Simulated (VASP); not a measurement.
Input of a VASP 6.6.1 run:

The input INCAR:

```
SYSTEM = HfC
  PREC = Accurate
  ENCUT = 520
  EDIFF = 1E-8
  ISMEAR = -1
  SIGMA = 0.05
  LREAL = .FALSE.
  LASPH = .TRUE.
  NELM = 120
  ALGO = Normal
  ISIF = 2
  LWAVE = .FALSE.
  LCHARG = .FALSE.
  LEFG = .TRUE.
  NBANDS = 14
  GGA_COMPAT = .FALSE.
```

Contents of KPOINTS:

```
regular mesh
0
G
  12 12 12
  0 0 0
```

The input POSCAR:

```
HfC
1.0
    0.0000000000      2.3482500000      2.3250000000
    2.3482500000      0.0000000000      2.3250000000
    2.3482500000      2.3482500000      0.0000000000
Hf C
1 1
Direct
    0.5000000000      0.5000000000      0.5000000000
    0.0000000000      0.0000000000      0.0000000000
```

Potentials or basis: VASP PAW LDA potentials, release 64 (Hf_pv, C).

Command:

```sh
$ cat potpaw_LDA.64/Hf_pv/POTCAR potpaw_LDA.64/C/POTCAR > POTCAR
$ mpirun -np 1 vasp_std > vasp.out
```

**Question.** Predict the band gap on the k mesh.

**Answer.** Zero (bands 7 and 8 overlap by 1.51 eV).

**Question.** Predict the pressure.

**Answer.** -15.7 GPa.

Electric field gradients, principal values (V/Å²):
| atom | least | middle | greatest (by size) |
| --- | --- | --- | --- |
| 1 Hf | 16.113 | 16.113 | -32.226 |
| 2 C | 0.753 | 0.753 | -1.506 |

Caveat: the cell differs from its parent crystal (equal xx and yy strain of +1 %); the cell stands under tension; without QUAD_EFG the Cq values of the log hold for a quadrupole moment of 1 mb, not for the nuclei; spin-orbit coupling is left out, which moves the levels of the heavy elements.

Timing: the VASP run behind this (2 atoms in its input) took 78 s (wall time) on one MPI rank of Intel Xeon 8481C. The host was shared, so the time is rough.
